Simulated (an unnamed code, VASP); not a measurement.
# Two plane-wave programs on As

The input INCAR:

```
PREC = Accurate
ENCUT = 510
EDIFF = 1E-6
ISMEAR = -1
SIGMA = 0.05
LREAL = F
LASPH = T
NELM = 120
ALGO = Normal
ISIF = 2
LWAVE = F
LCHARG = T
GGA = CA
LELF = T
LVHAR = T
NBANDS = 38
GGA_COMPAT = F
```

The input KPOINTS:

```
Automatic mesh
0
Gamma
  8 8 6
```

Contents of POSCAR:

```
As
1.0
    1.8250000000     -5.5000000000      0.0000000000
    1.8250000000      5.5000000000      0.0000000000
    0.0000000000      0.0000000000      4.4700000000
As
4
Direct
    0.3900000000      0.6100000000      0.5600000000
    0.8900000000      0.1100000000      0.9400000000
    0.6100000000      0.3900000000      0.4400000000
    0.1100000000      0.8900000000      0.0600000000
```

File input.yaml:

```yaml
crystal:
  lattice:
    - [1.825, -5.5, 0.0]
    - [1.825, 5.5, 0.0]
    - [0.0, 0.0, 4.47]
  atoms:
    - { symbol: As, position: [0.39, 0.61, 0.56] }
    - { symbol: As, position: [0.89, 0.11, 0.94] }
    - { symbol: As, position: [0.61, 0.39, 0.44] }
    - { symbol: As, position: [0.11, 0.89, 0.06] }
hamiltonian:
  xc: lda
  pseudopotentials: { kind: paw }
kpoints:
  mp_grid: { grid: [8, 8, 6] }
  band_path:
    path:
      - [[0.0, 0.0, 0.0], [0.2775258264, 0.2775258264, 0.0], [0.0, 0.5, 0.0], [0.0, 0.5, 0.5], [0.2775258264, 0.2775258264, 0.5], [0.0, 0.0, 0.5], [0.0, 0.0, 0.0], [-0.5, 0.5, 0.0], [-0.2775258264, 0.7224741736, 0.0], [-0.2775258264, 0.7224741736, 0.5], [-0.5, 0.5, 0.5], [-0.5, 0.5, 0.0]]
      - [[0.0, 0.0, 0.5], [-0.5, 0.5, 0.5]]
    npoints: 14
scf:
  occupations: { method: fermi_dirac, width: 0.05 }
  n_extra_bands: 10
output:
  forces: true
  stress: true
  eigenvalues: true
  fatbands: true
```

Alike in both runs: functional LDA; k mesh 8 × 8 × 6; occupations fermi-dirac, width 0.05 eV; no spin polarisation.

|  | VASP | unnamed code |
| --- | --- | --- |
| version | VASP 6.6.1 | unnamed code |
| potentials or method | VASP PAW LDA potentials, release 64 (As_d) | unnamed-code PAW |
| plane-wave cutoff (eV) | 510 | 420 |
| valence electrons in the cell | 60 | 60 |
| task | single point | band structure |

```csv
,VASP,unnamed code,unnamed code less VASP
gap on the k mesh at the Fermi level (eV),none,none,-
pressure (GPa),-1.6,-1.9,-0.26
"traceless stress, the component that is largest in VASP (GPa)",-0.93,-0.92,+0.012
rms of the force components (eV/Å),0.095,0.111,+0.0156
```

LDA's correlation is that of Perdew and Zunger in VASP and of Perdew and Wang (1992) in the unnamed code. Atom by atom the forces differ by 0.022 eV/Å (rms over components). A gap of «none» marks a metal or a gap that the smearing closes.

Time and hardware:

- unnamed code: 38 s of wall time on 2 threads of an Intel Xeon at 2.5 GHz (Skylake/Cascade Lake), started by `dft run input.yaml --threads 2 --pin off --max-ram 5632MiB --backend cpu --events-out ev --progress --plain --runs-dir out`.

Each time is that of a single run on a host shared with other jobs, which can slow it. A time includes anything else that the run computed. The unnamed code was a development build. These times show the scale of the cost.
